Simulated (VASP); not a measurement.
Input of a VASP 6.6.1 run:

Contents of INCAR:

```
SYSTEM = ZrS2
ALGO = Normal
EDIFF = 1E-6
ENCUT = 500
GGA = PE
GGA_COMPAT = .False.
ISIF = 2
ISMEAR = -1
LASPH = .True.
LCHARG = .False.
LMAXMIX = 4
LNONCOLLINEAR = .True.
LORBIT = 11
LORBMOM = .True.
LREAL = .False.
LSORBIT = .True.
LWAVE = .False.
MAGMOM = 0 0 0 0 0 0 0 0 0
NBANDS = 37
NELM = 200
PREC = Accurate
SIGMA = 0.02
```

The input KPOINTS:

```
k-points
0
Gamma
  4 4 4
  0 0 0
```

File POSCAR:

```
ZrS2
1.0
    0.0000000000      3.1283643895      3.1283643895
    3.1283643895      0.0000000000      3.1283643895
    3.1283643895      3.1283643895      0.0000000000
Zr S
1 2
Direct
    0.0000000000      0.0000000000      0.0000000000
    0.2500000000      0.2500000000      0.2500000000
    0.7500000000      0.7500000000      0.7500000000
```

Potentials or basis: VASP PAW PBE potentials, release 64 (Zr_sv, S).

Command:

```sh
$ cat potpaw_PBE.64/Zr_sv/POTCAR potpaw_PBE.64/S/POTCAR > POTCAR
$ mpirun -np 1 vasp_ncl > vasp.out
```

What does it give for the net moment?

0.00 μB per cell.

What does it give for the pressure?

-0.1 GPa.

Moments on the atoms (μB; x, y, z):
```
Zr  0.00 0.00 0.00
S   0.00 0.00 0.00
S   0.00 0.00 0.00
```

Caveat: the k points lie up to 0.43 Å⁻¹ apart; the structure was generated, so it needn't be the stable form of ZrS2.

Cost: the PBE single point with spin-orbit coupling behind this (3 atoms in its input) took 42 s of wall time on one MPI rank of Intel Xeon Platinum 8375C (Ice Lake). The host was shared with other jobs, which can slow a run.
